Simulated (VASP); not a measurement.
# MgO (Fm-3m) in VASP: notebook

The runs below take MgO through relaxation of cell and atoms, single point, with PBE.

All numbers are computed with VASP 6.6.1; they aren't measurements. Logs are shortened: lines on timing, memory, paths and dates and some standing lists are left out, and cuts for length are marked.

## Step 1: The cell of the first run

It takes space group Fm-3m (No. 225, cubic). The conventional cell has a = 4.310 Å, b = 4.310 Å, c = 4.310 Å, α = 90.00°, β = 90.00°, γ = 90.00°. Within 2.9 Å of Mg (site symmetry m-3m) lie 6 O at 2.16 Å. O (site symmetry m-3m) has 6 Mg at 2.16 Å within 2.9 Å.

## Step 2: Relaxation of cell and atoms, PBE

Contents of INCAR:

```
ALGO = Normal
EDIFF = 1E-7
EDIFFG = -0.01
ENCUT = 600
GGA = PE
GGA_COMPAT = F
IBRION = 2
ISIF = 3
ISMEAR = -1
LASPH = T
LCHARG = F
LREAL = F
LWAVE = F
NELM = 120
NELMIN = 4
NSW = 60
PREC = Accurate
SIGMA = 0.1
```

Contents of KPOINTS:

```
k-points
0
Gamma
  7 7 7
```

Contents of POSCAR:

```
MgO
1.0
    0.0000000000      2.1550371600      2.1550371600
    2.1550371600      0.0000000000      2.1550371600
    2.1550371600      2.1550371600      0.0000000000
Mg O
1 1
Direct
    0.0000000000      0.0000000000      0.0000000000
    0.5000000000      0.5000000000      0.5000000000
```

Potentials or basis: VASP PAW PBE potentials, release 64 (Mg, O).

Started as:

```sh
> cat potpaw_PBE.64/Mg/POTCAR potpaw_PBE.64/O/POTCAR > POTCAR
> mpirun -np 1 vasp_std > vasp.out
```

OUTCAR:

```text
EDIFF = 1E-7
   EDIFFG = -0.01
   ENCUT = 600
   GGA = PE
   IBRION = 2
   ISIF = 3
   ISMEAR = -1
   LASPH = T
   LREAL = F
   NELM = 120
   NELMIN = 4
   NSW = 60
   PREC = Accurate

 ion  position               nearest neighbor table
   1  0.000  0.000  0.000-   2 2.16   2 2.16   2 2.16   2 2.16   2 2.16   2 2.16
   2  0.500  0.500  0.500-   1 2.16   1 2.16   1 2.16   1 2.16   1 2.16   1 2.16

  LATTYP: Found a face centered cubic cell.
 ALAT       =     4.3100743200

  Lattice vectors:

 A1 = (   0.0000000000,   2.1550371600,   2.1550371600)
 A2 = (   2.1550371600,   0.0000000000,   2.1550371600)
 A3 = (   2.1550371600,   2.1550371600,   0.0000000000)

Analysis of symmetry for initial positions (statically):
=====================================================================
 Subroutine PRICEL returns:
 Original cell was already a primitive cell.

 Routine SETGRP: Setting up the symmetry group for a
 face centered cubic supercell.

 Subroutine GETGRP returns: Found 48 space group operations
 (whereof 48 operations were pure point group operations)
 out of a pool of 48 trial point group operations.

The static configuration has the point symmetry O_h .

Analysis of symmetry for dynamics (positions and initial velocities):
=====================================================================
 Subroutine PRICEL returns:
 Original cell was already a primitive cell.

 Routine SETGRP: Setting up the symmetry group for a
 face centered cubic supercell.

 Subroutine GETGRP returns: Found 48 space group operations
 (whereof 48 operations were pure point group operations)
 out of a pool of 48 trial point group operations.

The dynamic configuration has the point symmetry O_h .

 Subroutine INISYM returns: Found 48 space group operations
 (whereof 48 operations are pure point group operations),
 and found     1 'primitive' translations

----------------------------------------------------------------------------------------

                                     Primitive cell

  volume of cell :      20.0168

  direct lattice vectors                    reciprocal lattice vectors
     0.000000000  2.155037160  2.155037160    -0.232014561  0.232014561  0.232014561
     2.155037160  0.000000000  2.155037160     0.232014561 -0.232014561  0.232014561
     2.155037160  2.155037160  0.000000000     0.232014561  0.232014561 -0.232014561

  length of vectors
     3.047682779  3.047682779  3.047682779     0.401861007  0.401861007  0.401861007

  position of ions in fractional coordinates (direct lattice)
     0.000000000  0.000000000  0.000000000
     0.500000000  0.500000000  0.500000000

  ion indices of the primitive-cell ions
   primitive index   ion index
                 1           1
                 2           2

----------------------------------------------------------------------------------------

 KPOINTS: k-points

Automatic generation of k-mesh.
 Grid dimensions read from file:
 generate k-points for:    7    7    7

 Generating k-lattice:

  Cartesian coordinates                     Fractional coordinates (reciprocal lattice)
    -0.033144937  0.033144937  0.033144937     0.142857143  0.000000000  0.000000000
     0.033144937 -0.033144937  0.033144937     0.000000000  0.142857143  0.000000000
     0.033144937  0.033144937 -0.033144937     0.000000000  0.000000000  0.142857143

  Length of vectors
     0.057408715  0.057408715  0.057408715

  Shift w.r.t. Gamma in fractional coordinates (k-lattice)
     0.000000000  0.000000000  0.000000000

 Subroutine IBZKPT returns following result:
 ===========================================

 Found     20 irreducible k-points:

 Following reciprocal coordinates:
            Coordinates               Weight
  0.000000  0.000000  0.000000      1.000000
  0.142857  0.000000  0.000000      8.000000
  0.285714  0.000000  0.000000      8.000000
  0.428571  0.000000  0.000000      8.000000
  0.142857  0.142857  0.000000      6.000000
  0.285714  0.142857  0.000000     24.000000
[... 12 lines left out ...]
 -0.428571  0.428571  0.142857     24.000000
 -0.285714  0.428571  0.142857     24.000000
   k-points           NKPTS =     20   k-points in BZ     NKDIM =     20   number of bands    NBANDS=      8
   number of dos      NEDOS =    301   number of ions     NIONS =      2
   total plane-waves  NPLWV =  13824
   dimension x,y,z NGX =    24 NGY =   24 NGZ =   24
   dimension x,y,z NGXF=    48 NGYF=   48 NGZF=   48
   ions per type =               1   1
   NGX,Y,Z   is equivalent  to a cutoff of  13.09, 13.09, 13.09 a.u.
   NGXF,Y,Z  is equivalent  to a cutoff of  26.18, 26.18, 26.18 a.u.
 SYSTEM =  unknown system
   PREC   = accura    normal or accurate (medium, high low for compatibility)
   ISTART =      0    job   : 0-new  1-cont  2-samecut
   ICHARG =      2    charge: 1-file 2-atom 10-const
   ISPIN  =      1    spin polarized calculation?
   LNONCOLLINEAR =      F non collinear calculations
   LSORBIT =      F    spin-orbit coupling
   LASPH  =      T    aspherical Exc in radial PAW
   ENCUT  =  600.0 eV  44.10 Ry    6.64 a.u.   6.09  6.09  6.09*2*pi/ulx,y,z
   NELM   =    120;   NELMIN=  4; NELMDL= -5     # of ELM steps
   EDIFF  = 0.1E-06   stopping-criterion for ELM
   LREAL  =      F    real-space projection
   EDIFFG = -.1E-01   stopping-criterion for IOM
   NSW    =     60    number of steps for IOM
   IBRION =      2    ionic relax: 0-MD 1-quasi-New 2-CG
   NFREE  =      1    steps in history (QN), initial steepest desc. (CG)
   ISIF   =      3    stress and relaxation
   ISYM   =      2    0-nonsym 1-usesym 2-fastsym
   POTIM  = 0.5000    time-step for ionic-motion
   TEBEG  =    0.0;   TEEND  =   0.0 temperature during run
   PSTRESS=    0.0 pullay stress
   NELECT =       8.0000    total number of electrons
   NUPDOWN=      -1.0000    fix difference up-down
   EMIN   =  10.00;   EMAX   =-10.00  energy-range for DOS
   EFERMI =   0.00;   METHOD = LEGACY
   ISMEAR =    -1;   SIGMA  =   0.10  broadening in eV -4-tet -1-fermi 0-gaus
   EFERMI_NEDOS =   21; number of points for ismear=-14 and -15
   IALGO  =     38    algorithm
   IMIX   =      4    mixing-type and parameters
     AMIX     =   0.40;   BMIX     =  1.00
     AMIX_MAG =   1.60;   BMIX_MAG =  1.00
  volume/ion in A,a.u.               =      10.01        67.54
  Fermi-wavevector in a.u.,A,eV,Ry     =   1.205887  2.278797 19.785106  1.454164
  Thomas-Fermi vector in A             =   2.341571
   LORBIT       =      0    0 simple, 1 ext, 2 COOP (PROOUT), +10 PAW based schemes
   GGA     = PE    functional components
   LHFCALC =     F    Hartree Fock is set to
   AEXX    =    0.0000 exact exchange contribution
   IVDW    =     0    specifies the selected vdW correction
   LEPSILON=     F    determine dielectric tensor
   LRPA    =     F    only Hartree local field effects (RPA)
 conjugate gradient relaxation of ions
 non-spin polarized calculation
  energy-cutoff  :      600.00
  volume of cell :       20.02
 maximum number of plane-waves:       676
   NGX = 13   NGY = 13   NGZ = 13

--------------------------------------- Ionic step        1  -------------------------------------------

 number of electron       7.9999998 magnetization

 Free energy of the ion-electron system (eV)
  ---------------------------------------------------
  ext. energy  EPLUGINS =         0.00000000
  ---------------------------------------------------
  free energy    TOTEN  =       -11.89834426 eV

  energy without entropy =      -11.89834426  energy(sigma->0) =      -11.89834426

------------------------ aborting loop because EDIFF is reached ----------------------------------------

  FORCE on cell =-STRESS in cart. coord.  units (eV):
  Direction    XX          YY          ZZ          XY          YZ          ZX
  --------------------------------------------------------------------------------------
  -------------------------------------------------------------------------------------
  Total       -0.7963301     -0.7963301     -0.7963301      0.0000000      0.0000000      0.0000000
  in kB      -63.7396112    -63.7396112    -63.7396112      0.0000000      0.0000000      0.0000000
  external PRESSURE =     -63.7396112 kB  Pullay stress =       0.0000000 kB

 VOLUME and BASIS-vectors are now :
 -----------------------------------------------------------------------------
  energy-cutoff  :      600.00
  volume of cell :       20.02
      direct lattice vectors                 reciprocal lattice vectors
     0.000000000  2.155037160  2.155037160    -0.232014561  0.232014561  0.232014561
     2.155037160  0.000000000  2.155037160     0.232014561 -0.232014561  0.232014561
     2.155037160  2.155037160  0.000000000     0.232014561  0.232014561 -0.232014561
[... 37 lines left out ...]
 POSITION                                       TOTAL-FORCE (eV/Angst)
 -----------------------------------------------------------------------------------
      4.22728      2.11364      2.11364        -0.000000     -0.000000     -0.000000
      2.11364      2.11364      2.11364         0.000000      0.000000      0.000000
 -----------------------------------------------------------------------------------
    total drift:                               -0.000000     -0.000000      0.000000

  FREE ENERGIE OF THE ION-ELECTRON SYSTEM (eV)
  ---------------------------------------------------
  free  energy   TOTEN  =       -11.9157434459 eV

  energy  without entropy=      -11.9157434457  energy(sigma->0) =      -11.91574345

--------------------------------------- Ionic step        3  -------------------------------------------

 number of electron       8.0000005 magnetization

 Free energy of the ion-electron system (eV)
  ---------------------------------------------------
  ext. energy  EPLUGINS =         0.00000000
  ---------------------------------------------------
  free energy    TOTEN  =       -11.91705850 eV

  energy without entropy =      -11.91705850  energy(sigma->0) =      -11.91705850

 E-fermi :   5.1234     XC(G=0): -10.9709

 val. band max:        3.0159021594   @ k =   0.0000   0.0000   0.0000
 cond. band min:       7.5255140307   @ k =   0.0000   0.0000   0.0000
 fundamental gap:      4.5096118713
 Fermi energy:         5.1234265605

 k-point     1 :       0.0000    0.0000    0.0000
  band No.  band energies     occupation
      1     -14.1312      2.00000
      2       3.0159      2.00000
      3       3.0159      2.00000
      4       3.0159      2.00000
      5       7.5255      0.00000
      6      18.6894      0.00000
      7      18.6894      0.00000
      8      18.6894      0.00000

 k-point     2 :       0.1429    0.0000    0.0000
  band No.  band energies     occupation
      1     -13.9287      2.00000
      2       1.8412      2.00000
      3       2.8891      2.00000
      4       2.8891      2.00000
      5       8.6582      0.00000
      6      16.7247      0.00000
      7      19.1210      0.00000
      8      19.1210      0.00000
[... 218 lines left out ...]
 POSITION                                       TOTAL-FORCE (eV/Angst)
 -----------------------------------------------------------------------------------
     -0.00000      0.00000      0.00000        -0.000000     -0.000000      0.000000
      2.12207      2.12207      2.12207         0.000000      0.000000     -0.000000
 -----------------------------------------------------------------------------------
    total drift:                               -0.000000     -0.000000      0.000000

  FREE ENERGIE OF THE ION-ELECTRON SYSTEM (eV)
  ---------------------------------------------------
  free  energy   TOTEN  =       -11.9170584954 eV

  energy  without entropy=      -11.9170584953  energy(sigma->0) =      -11.91705850

 reached required accuracy - stopping structural energy minimisation
```

Wall time 10 s (1 thread of Intel Xeon (Emerald Rapids), shared host); peak memory 0.14 GiB.

What came out:

| Item | Value |
| --- | --- |
| Free energy | -11.9171 eV |
| Relaxed volume | 9.56 Å³/atom |
| Relaxed cell | a = 3.001 Å, b = 3.001 Å, c = 3.001 Å, α = 60.00°, β = 60.00°, γ = 60.00° |
| Space group after relaxing (to 0.1 Å) | Fm-3m (No. 225) |
| Energy gained by relaxing | 9.4 meV/atom |
| Ionic steps | 3 |
| Pressure after relaxing | 0.0 GPa |
| Band gap on the k mesh | 4.51 eV |

The path:
| step | energy change (eV) | largest force (eV/Å) | pressure (GPa) | volume (Å³) |
| --- | --- | --- | --- | --- |
| 1 | 0.0000 | 0.0000 | -6.37 | 20.02 |
| 2 | -0.0174 | 0.0000 | 1.87 | 18.89 |
| 3 | -0.0187 | 0.0000 | 0.01 | 19.11 |

Final structure:
```yaml
crystal:
  lattice:
    - [0.00000, 2.12207, 2.12207]
    - [2.12207, 0.00000, 2.12207]
    - [2.12207, 2.12207, 0.00000]
  atoms:
    - { symbol: Mg, position: [0.00000, 0.00000, 0.00000] }
    - { symbol: O, position: [0.50000, 0.50000, 0.50000] }
```

As with any semilocal functional, this PBE gap is likely too small.

## Step 3: Single point, PBE

This run uses another cell than the first one, of 9.62 Å³/atom.

Contents of INCAR:

```
PREC = Accurate ; ENCUT = 600
EDIFF = 1E-6 ; ISMEAR = -1
SIGMA = 0.1 ; LREAL = F
LASPH = T ; NELM = 120
ALGO = Normal ; ISIF = 2
LWAVE = F ; LCHARG = F
GGA = PE ; NBANDS = 11
GGA_COMPAT = F
```

Contents of KPOINTS:

```
regular mesh
0
Gamma
  7 7 7
```

Contents of POSCAR:

```
MgO
1.0
    0.0000000000      2.1270162826      2.1270162826
    2.1270162826      0.0000000000      2.1270162826
    2.1270162826      2.1270162826      0.0000000000
Mg O
1 1
Direct
    0.0000000000      0.0000000000      0.0000000000
    0.5000000000      0.5000000000      0.5000000000
```

Potentials or basis: VASP PAW PBE potentials, release 64 (Mg, O).

Started as:

```sh
> cat potpaw_PBE.64/Mg/POTCAR potpaw_PBE.64/O/POTCAR > POTCAR
> mpirun -np 1 vasp_std > vasp.out
```

Wall time 4.6 s (1 thread of Intel Xeon 8481C, shared host); peak memory 0.14 GiB.

Results (log left out):

| Property | Result |
| --- | --- |
| Free energy | -11.9147 eV |
| Pressure | -1.1 GPa |
| Band gap on the k mesh | 4.44 eV |

Levels at points of the mesh, in eV from the valence-band top:
```csv
k point,band 1,band 2,band 3,band 4,band 5,band 6,band 7,band 8,band 9
"(0.00, 0.00, 0.00)",-17.11,0.00,0.00,0.00,4.44,15.63,15.63,15.63,19.47
```

Expect the measured gap to be larger: semilocal functionals such as PBE lack the derivative discontinuity.
